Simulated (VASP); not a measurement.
# CsGeF3 (Pm-3m) in VASP: single point with PBE-based screened hybrid with 40 % exact exchange

Aim: the single point of CsGeF3 with PBE-based screened hybrid with 40 % exact exchange.

All numbers are computed with VASP 6.6.1; they aren't measurements. Logs are shortened: lines on timing, memory, paths and dates and some standing lists are left out, and cuts for length are marked.

## Step 1: The cell of the first run

It takes space group Pm-3m (No. 221, cubic). The conventional cell has a = 4.497 Å, b = 4.497 Å, c = 4.497 Å, α = 90.00°, β = 90.00°, γ = 90.00°. Cs (site symmetry m-3m) has 12 F at 3.18 Å and 8 Ge at 3.89 Å within 4.2 Å. Within 3.0 Å of Ge (site symmetry m-3m) lie 6 F at 2.25 Å. F (site symmetry 4/mmm) has 2 Ge at 2.25 Å within 3.0 Å.

## Step 2: Single point, PBE-based screened hybrid with 40 % exact exchange

File POSCAR:

```
CsGeF3
1.0
    4.4965198488      0.0000000000      0.0000000000
    0.0000000000      4.4965198488      0.0000000000
    0.0000000000      0.0000000000      4.4965198488
Cs Ge F
1 1 3
Direct
    0.0000000000      0.0000000000      0.0000000000
    0.5000000000      0.5000000000      0.5000000000
    0.5000000000      0.5000000000      0.0000000000
    0.5000000000      0.0000000000      0.5000000000
    0.0000000000      0.5000000000      0.5000000000
```

File INCAR.step1:

```
SYSTEM = CsGeF3
PREC = Accurate ; ENCUT = 520
EDIFF = 1E-5 ; ISMEAR = 0
SIGMA = 0.01 ; LREAL = .False.
LASPH = .True. ; NELM = 120
ALGO = Normal ; ISIF = 2
LWAVE = .True. ; LCHARG = .False.
GGA = PE ; NBANDS = 30
GGA_COMPAT = .False. ; KPAR = 4
```

File INCAR.step2:

```
SYSTEM = CsGeF3
PREC = Accurate ; ENCUT = 520
EDIFF = 1E-6 ; ISMEAR = 0
SIGMA = 0.01 ; LREAL = .False.
LASPH = .True. ; NELM = 120
ALGO = Normal ; ISIF = 2
LWAVE = .False. ; LCHARG = .False.
GGA = PE ; LHFCALC = .True.
AEXX = 0.4 ; HFSCREEN = 0.1
PRECFOCK = Normal ; ISTART = 1
NBANDS = 30 ; GGA_COMPAT = .False.
KPAR = 4
```

File KPOINTS:

```
Automatic mesh
0
Gamma
  4 4 4
  0 0 0
```

Potentials or basis: VASP PAW PBE potentials, release 64 (Cs_sv, Ge_d, F).

On the command line:

```bash
cat potpaw_PBE.64/Cs_sv/POTCAR potpaw_PBE.64/Ge_d/POTCAR potpaw_PBE.64/F/POTCAR > POTCAR
cp INCAR.step1 INCAR
mpirun -np 4 vasp_std > vasp.out
cp INCAR.step2 INCAR
mpirun -np 4 vasp_std > vasp.out
```

OUTCAR:

```text
SYSTEM = CsGeF3
   PREC = Accurate
   ENCUT = 520
   EDIFF = 1E-6
   ISMEAR = 0
   LREAL = .False.
   LASPH = .True.
   NELM = 120
   ISIF = 2
   GGA = PE
   LHFCALC = .True.
   AEXX = 0.4
   HFSCREEN = 0.1
   PRECFOCK = Normal
   ISTART = 1

 ion  position               nearest neighbor table
   1  0.000  0.000  0.000-
   2  0.500  0.500  0.500-   3 2.25   4 2.25   5 2.25   3 2.25   4 2.25   5 2.25
   3  0.500  0.500  0.000-   2 2.25   2 2.25
   4  0.500  0.000  0.500-   2 2.25   2 2.25
   5  0.000  0.500  0.500-   2 2.25   2 2.25

  LATTYP: Found a simple cubic cell.
 ALAT       =     4.4965198488

  Lattice vectors:

 A1 = (   4.4965198488,   0.0000000000,   0.0000000000)
 A2 = (   0.0000000000,   4.4965198488,   0.0000000000)
 A3 = (   0.0000000000,   0.0000000000,   4.4965198488)

Analysis of symmetry for initial positions (statically):
=====================================================================
 Subroutine PRICEL returns:
 Original cell was already a primitive cell.

 Routine SETGRP: Setting up the symmetry group for a
 simple cubic supercell.

 Subroutine GETGRP returns: Found 48 space group operations
 (whereof 48 operations were pure point group operations)
 out of a pool of 48 trial point group operations.

The static configuration has the point symmetry O_h .

Analysis of symmetry for dynamics (positions and initial velocities):
=====================================================================
 Subroutine PRICEL returns:
 Original cell was already a primitive cell.

 Routine SETGRP: Setting up the symmetry group for a
 simple cubic supercell.

 Subroutine GETGRP returns: Found 48 space group operations
 (whereof 48 operations were pure point group operations)
 out of a pool of 48 trial point group operations.

The dynamic configuration has the point symmetry O_h .

 Subroutine INISYM returns: Found 48 space group operations
 (whereof 48 operations are pure point group operations),
 and found     1 'primitive' translations

----------------------------------------------------------------------------------------

                                     Primitive cell

  volume of cell :      90.9137

  direct lattice vectors                    reciprocal lattice vectors
     4.496519849  0.000000000  0.000000000     0.222394215  0.000000000  0.000000000
     0.000000000  4.496519849  0.000000000     0.000000000  0.222394215  0.000000000
     0.000000000  0.000000000  4.496519849     0.000000000  0.000000000  0.222394215

  length of vectors
     4.496519849  4.496519849  4.496519849     0.222394215  0.222394215  0.222394215

  position of ions in fractional coordinates (direct lattice)
     0.000000000  0.000000000  0.000000000
     0.500000000  0.500000000  0.500000000
     0.500000000  0.500000000  0.000000000
     0.500000000  0.000000000  0.500000000
     0.000000000  0.500000000  0.500000000

  ion indices of the primitive-cell ions
   primitive index   ion index
                 1           1
                 2           2
                 3           3
                 4           4
                 5           5

----------------------------------------------------------------------------------------

 KPOINTS: Automatic mesh

Automatic generation of k-mesh.
 Grid dimensions read from file:
 generate k-points for:    4    4    4

 Generating k-lattice:

  Cartesian coordinates                     Fractional coordinates (reciprocal lattice)
     0.055598554  0.000000000  0.000000000     0.250000000  0.000000000  0.000000000
     0.000000000  0.055598554  0.000000000     0.000000000  0.250000000  0.000000000
     0.000000000  0.000000000  0.055598554     0.000000000  0.000000000  0.250000000

  Length of vectors
     0.055598554  0.055598554  0.055598554

  Shift w.r.t. Gamma in fractional coordinates (k-lattice)
     0.000000000  0.000000000  0.000000000

 Subroutine IBZKPT returns following result:
 ===========================================

 Found     10 irreducible k-points:

 Following reciprocal coordinates:
            Coordinates               Weight
  0.000000  0.000000  0.000000      1.000000
  0.250000  0.000000  0.000000      6.000000
  0.500000  0.000000  0.000000      3.000000
  0.250000  0.250000  0.000000     12.000000
  0.500000  0.250000  0.000000     12.000000
  0.500000  0.500000  0.000000      3.000000
  0.250000  0.250000  0.250000      8.000000
  0.500000  0.250000  0.250000     12.000000
  0.500000  0.500000  0.250000      6.000000
  0.500000  0.500000  0.500000      1.000000
   k-points           NKPTS =     10   k-points in BZ     NKDIM =     64   number of bands    NBANDS=     30
   number of dos      NEDOS =    301   number of ions     NIONS =      5
   total plane-waves  NPLWV =  46656
   dimension x,y,z NGX =    36 NGY =   36 NGZ =   36
   dimension x,y,z NGXF=    72 NGYF=   72 NGZF=   72
   ions per type =               1   1   3
   NGX,Y,Z   is equivalent  to a cutoff of  13.31, 13.31, 13.31 a.u.
   NGXF,Y,Z  is equivalent  to a cutoff of  26.62, 26.62, 26.62 a.u.
 SYSTEM =  CsGeF3
   PREC   = accura    normal or accurate (medium, high low for compatibility)
   ISTART =      1    job   : 0-new  1-cont  2-samecut
   ICHARG =      0    charge: 1-file 2-atom 10-const
   ISPIN  =      1    spin polarized calculation?
   LNONCOLLINEAR =      F non collinear calculations
   LSORBIT =      F    spin-orbit coupling
   LASPH  =      T    aspherical Exc in radial PAW
   ENCUT  =  520.0 eV  38.22 Ry    6.18 a.u.   8.36  8.36  8.36*2*pi/ulx,y,z
   NELM   =    120;   NELMIN=  2; NELMDL=  0     # of ELM steps
   EDIFF  = 0.1E-05   stopping-criterion for ELM
   LREAL  =      F    real-space projection
   EDIFFG = 0.1E-04   stopping-criterion for IOM
   NSW    =      0    number of steps for IOM
   IBRION =     -1    ionic relax: 0-MD 1-quasi-New 2-CG
   NFREE  =      0    steps in history (QN), initial steepest desc. (CG)
   ISIF   =      2    stress and relaxation
   ISYM   =      3    0-nonsym 1-usesym 2-fastsym
   POTIM  = 0.5000    time-step for ionic-motion
   TEBEG  =    0.0;   TEEND  =   0.0 temperature during run
   PSTRESS=    0.0 pullay stress
   NELECT =      44.0000    total number of electrons
   NUPDOWN=      -1.0000    fix difference up-down
   EMIN   =  10.00;   EMAX   =-10.00  energy-range for DOS
   EFERMI =   0.00;   METHOD = LEGACY
   ISMEAR =     0;   SIGMA  =   0.01  broadening in eV -4-tet -1-fermi 0-gaus
   EFERMI_NEDOS =   21; number of points for ismear=-14 and -15
   IALGO  =     38    algorithm
   IMIX   =      1    mixing-type and parameters
     AMIX     =   0.40;   BMIX     =  1.00
     AMIX_MAG =   1.60;   BMIX_MAG =  1.00
  volume/ion in A,a.u.               =      18.18       122.70
  Fermi-wavevector in a.u.,A,eV,Ry     =   1.285334  2.428928 22.477948  1.652083
  Thomas-Fermi vector in A             =   2.417474
   LORBIT       =      0    0 simple, 1 ext, 2 COOP (PROOUT), +10 PAW based schemes
   GGA     = PE    functional components
   LHFCALC =     T    Hartree Fock is set to
   PRECFOCK=normal    Normal, Fast or Accurate (Low or Medium for compatibility)
   ENCUT4O =  -1.0   cutoff for four orbital integrals eV
   NKREDX  =     1    reduce k-point grid by
   NKREDY  =     1    reduce k-point grid by
   NKREDZ  =     1    reduce k-point grid by
   AEXX    =    0.4000 exact exchange contribution
   HFSCREEN=    0.1000 screening length (either q_TF or 0.3 A-1)
   HFSCREENC=   0.1000 screening length for correlation (either q_TF or 0.3 A-1)
   ENCUTFOCK=  -1.0 apply spherical cutoff to Coloumb kernel
   IVDW    =     0    specifies the selected vdW correction
   LEPSILON=     F    determine dielectric tensor
   LRPA    =     F    only Hartree local field effects (RPA)
 non-spin polarized calculation
 Gauss-broadening in eV      SIGMA  =   0.01
  energy-cutoff  :      520.00
  volume of cell :       90.91
 maximum number of plane-waves:      2469
 NGX is ok and might be reduce to    36

 number of electron      44.0000005 magnetization

 Free energy of the ion-electron system (eV)
  ---------------------------------------------------
  ext. energy  EPLUGINS =         0.00000000
  ---------------------------------------------------
  free energy    TOTEN  =       -32.42144042 eV

  energy without entropy =      -32.42144042  energy(sigma->0) =      -32.42144042

 E-fermi :   1.5297     XC(G=0):  -6.4341

 val. band max:        1.4742505192   @ k =   0.5000   0.5000   0.5000
 cond. band min:       5.3802449031   @ k =   0.5000   0.5000   0.5000
 fundamental gap:      3.9059943839
 Fermi energy:         1.5297311728

 k-point     1 :       0.0000    0.0000    0.0000
  band No.  band energies     occupation
      1     -28.7662      2.00000
      2     -28.7662      2.00000
      3     -28.6547      2.00000
      4     -28.6547      2.00000
      5     -28.6547      2.00000
      6     -26.4022      2.00000
[... 22 lines left out ...]
     29      10.6587      0.00000
     30      10.6587      0.00000

 k-point     2 :       0.2500    0.0000    0.0000
  band No.  band energies     occupation
      1     -28.7662      2.00000
      2     -28.7409      2.00000
      3     -28.6550      2.00000
      4     -28.6550      2.00000
      5     -28.6546      2.00000
      6     -26.3326      2.00000
[... 22 lines left out ...]
     29      10.9765      0.00000
     30      11.8323      0.00000

 k-point     3 :       0.5000    0.0000    0.0000
  band No.  band energies     occupation
      1     -28.7661      2.00000
      2     -28.7152      2.00000
      3     -28.6554      2.00000
      4     -28.6554      2.00000
      5     -28.6546      2.00000
      6     -26.1875      2.00000
[... 220 lines left out ...]
     29      11.3793      0.00000
     30      13.3158      0.00000

 k-point    10 :       0.5000    0.5000    0.5000
  band No.  band energies     occupation
      1     -28.6851      2.00000
      2     -28.6851      2.00000
      3     -28.6562      2.00000
      4     -28.6562      2.00000
      5     -28.6562      2.00000
      6     -26.0672      2.00000
[... 22 lines left out ...]
     29      13.1848      0.00000
     30      13.1848      0.00000

------------------------ aborting loop because EDIFF is reached ----------------------------------------

  FORCE on cell =-STRESS in cart. coord.  units (eV):
  Direction    XX          YY          ZZ          XY          YZ          ZX
  --------------------------------------------------------------------------------------
  -------------------------------------------------------------------------------------
  Total        0.2128732      0.2128732      0.2128732      0.0000000      0.0000000     -0.0000000
  in kB        3.7514753      3.7514753      3.7514753      0.0000000      0.0000000     -0.0000000
  external PRESSURE =       3.7514753 kB  Pullay stress =       0.0000000 kB

 VOLUME and BASIS-vectors are now :
 -----------------------------------------------------------------------------
  energy-cutoff  :      520.00
  volume of cell :       90.91
      direct lattice vectors                 reciprocal lattice vectors
     4.496519849  0.000000000  0.000000000     0.222394215  0.000000000  0.000000000
     0.000000000  4.496519849  0.000000000     0.000000000  0.222394215  0.000000000
     0.000000000  0.000000000  4.496519849     0.000000000  0.000000000  0.222394215

 POSITION                                       TOTAL-FORCE (eV/Angst)
 -----------------------------------------------------------------------------------
      0.00000      0.00000      0.00000         0.000000      0.000000      0.000000
      2.24826      2.24826      2.24826         0.000000      0.000000      0.000000
      2.24826      2.24826      0.00000         0.000000      0.000000      0.000000
      2.24826      0.00000      2.24826         0.000000      0.000000      0.000000
      0.00000      2.24826      2.24826         0.000000      0.000000      0.000000
 -----------------------------------------------------------------------------------
    total drift:                               -0.000006     -0.000006     -0.000005

  FREE ENERGIE OF THE ION-ELECTRON SYSTEM (eV)
  ---------------------------------------------------
  free  energy   TOTEN  =       -32.4214404205 eV

  energy  without entropy=      -32.4214404205  energy(sigma->0) =      -32.42144042
```

Run time: 22 min. Hardware: 4 MPI ranks of AMD EPYC 7R43 (Zen 3), shared host; peak memory 0.32 GiB.

Results:

| Item | Value |
| --- | --- |
| Free energy | -32.4214 eV |
| Pressure | 0.4 GPa |
| Band gap on the k mesh | 3.91 eV |

Levels at points of the mesh, in eV from the valence-band top:
| k point | band 19 | band 20 | band 21 | band 22 | band 23 | band 24 | band 25 | band 26 |
| --- | --- | --- | --- | --- | --- | --- | --- | --- |
| (0.00, 0.00, 0.00) | -6.27 | -5.78 | -5.78 | -5.78 | 6.63 | 6.63 | 7.24 | 8.40 |
| (0.50, 0.00, 0.00) | -6.26 | -6.10 | -6.10 | -3.10 | 4.86 | 7.46 | 7.46 | 7.55 |
| (0.50, 0.50, 0.00) | -5.97 | -5.97 | -5.87 | -1.46 | 5.02 | 5.02 | 7.54 | 8.21 |
| (0.50, 0.50, 0.50) | -5.86 | -5.86 | -5.86 | 0.00 | 3.91 | 3.91 | 3.91 | 10.20 |

Caveat: the PAW data sets were made with another functional, which shifts forces and pressure a little; spin-orbit coupling is left out, which moves the levels of the heavy elements. A k mesh can miss the band edges.
